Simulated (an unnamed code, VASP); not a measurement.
Two plane-wave programs on Hf

File INCAR:

```
PREC = Accurate ; ENCUT = 600
EDIFF = 1E-7 ; ISMEAR = -1
SIGMA = 0.1 ; LREAL = False
LASPH = True ; NELM = 60
ALGO = Normal ; ISIF = 3
LWAVE = False ; LCHARG = False
GGA = PE ; IBRION = 2
NSW = 80 ; EDIFFG = -0.01
```

The input KPOINTS:

```
Automatic mesh
0
Gamma
  11 11 6
```

Contents of POSCAR:

```
Hf
1.0
    3.1966985242      0.0000000000      0.0000000000
   -1.5983492621      2.7684221302      0.0000000000
    0.0000000000      0.0000000000      5.0578000000
Hf
2
Direct
    0.3333333333      0.6666666667      0.2500000000
    0.6666666667      0.3333333333      0.7500000000
```

Input for the unnamed code:

```yaml
crystal:
  lattice:
    - [3.1966985242, 0.0, 0.0]
    - [-1.5983492621, 2.7684221302, 0.0]
    - [0.0, 0.0, 5.0578]
  atoms:
    - { symbol: Hf, position: [0.3333333333, 0.6666666667, 0.25] }
    - { symbol: Hf, position: [0.6666666667, 0.3333333333, 0.75] }
hamiltonian:
  xc: pbe
  pseudopotentials:
    kind: paw
    paw:
      Hf: "pseudopotentials/Hf.paw"
basis:
  ecutwfc: 420
  fft_grid_basis: typed
kpoints:
  mp_grid: { grid: [11, 11, 6], shift: [0, 0, 0] }
magnetization:
  spin_polarized: false
scf:
  occupations: { method: fermi_dirac, width: 0.1 }
relax:
  max_steps: 60
  f_tol: 0.01
  cell: {}
```

Alike in both runs: task relaxation of cell and atoms; functional PBE; k mesh 11 × 11 × 6; occupations fermi-dirac, width 0.1 eV; no spin polarisation.

|  | VASP | unnamed code |
| --- | --- | --- |
| version | VASP 6.6.1 | unnamed code |
| potentials or method | VASP PAW PBE potentials, release 64 (Hf_pv) | plane waves (420 eV) with PAW, scalar-relativistic |
| plane-wave cutoff (eV) | 600 | 420 |
| valence electrons in the cell | 20 | 52 |

```csv
,VASP,unnamed code,unnamed code less VASP
relaxed volume (Å³/atom),22.47,22.56,+0.093
relaxed length of the cell vector where the two differ most in proportion (Å),5.065,5.074,+0.0091
```

VASP's potentials hold 20 valence electrons a cell and the unnamed code's 52, so a difference there can come from the potentials and not from the codes.

Spin-orbit coupling is off throughout.
